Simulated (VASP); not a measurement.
Set up this calculation in VASP 6.6.1, as the native input.

| Property | Result |
| --- | --- |
| Task | relaxation of cell and atoms |
| Functional | PBE |
| Potentials or basis | VASP PAW PBE potentials, release 64 (Mg, Cd, S) |
| Cutoff | 600 eV |
| k mesh | 10 × 10 × 10 |
| Occupations | gaussian, width 0.02 eV |
| Spin | no spin polarisation |
| Dipole correction | no |
| Further INCAR settings | ALGO = Normal; EDIFF = 1e-06; IBRION = 2; EDIFFG = -0.01; NSW = 100; ISIF = 3 |

The structure of Mg2CdS3 lies in POSCAR:

```
Mg2CdS3
1.0
   -2.0448449000      2.0448449000      8.6242616000
    2.0448449000     -2.0448449000      8.6242616000
    2.0448449000      2.0448449000     -8.6242616000
Mg Cd S
2 1 3
Direct
    0.8308650000      0.8308650000      0.0000000000
    0.1691350000      0.1691350000      0.0000000000
    0.5000000000      0.5000000000      0.0000000000
    0.5890490000      0.0890490000      0.5000000000
    0.2500000000      0.7500000000      0.5000000000
    0.9109510000      0.4109510000      0.5000000000
```

These files were run (other wordings do the same):

INCAR

```
SYSTEM = Mg2CdS3
  PREC = Accurate
  ENCUT = 600
  EDIFF = 1E-6
  ISMEAR = 0
  SIGMA = 0.02
  LREAL = .FALSE.
  LASPH = .TRUE.
  NELM = 60
  ALGO = Normal
  ISIF = 3
  LWAVE = .FALSE.
  LCHARG = .FALSE.
  GGA = PE
  IBRION = 2
  NSW = 100
  EDIFFG = -0.01
```

KPOINTS

```
Automatic mesh
0
G
  10 10 10
  0 0 0
```

Potentials or basis: VASP PAW PBE potentials, release 64 (Mg, Cd, S).

Command:

```bash
$ cat potpaw_PBE.64/Mg/POTCAR potpaw_PBE.64/Cd/POTCAR potpaw_PBE.64/S/POTCAR > POTCAR
$ mpirun -np 1 vasp_std > vasp.out
```

It gave:

```yaml
Relaxed_volume: 24.02 Å³/atom
Relaxed_cell: a = 9.093 Å, b = 9.093 Å, c = 9.093 Å, α = 154.02°, β = 154.02°, γ = 37.08°
Space_group_after_relaxing_to_0.1_Å: I-4m2 (No. 119)
Energy_gained_by_relaxing: 0.0 meV/atom
Ionic_steps: 5
Pressure_after_relaxing: 0.0 GPa
Largest_force_after_relaxing: 0.006 eV/Å
Band_gap_on_the_k_mesh: 2.38 eV
```

Run time: 120 min on 1 thread of Oxide Virtual Turin-like Processor, with other jobs on the host, peak memory 1.3 GiB.
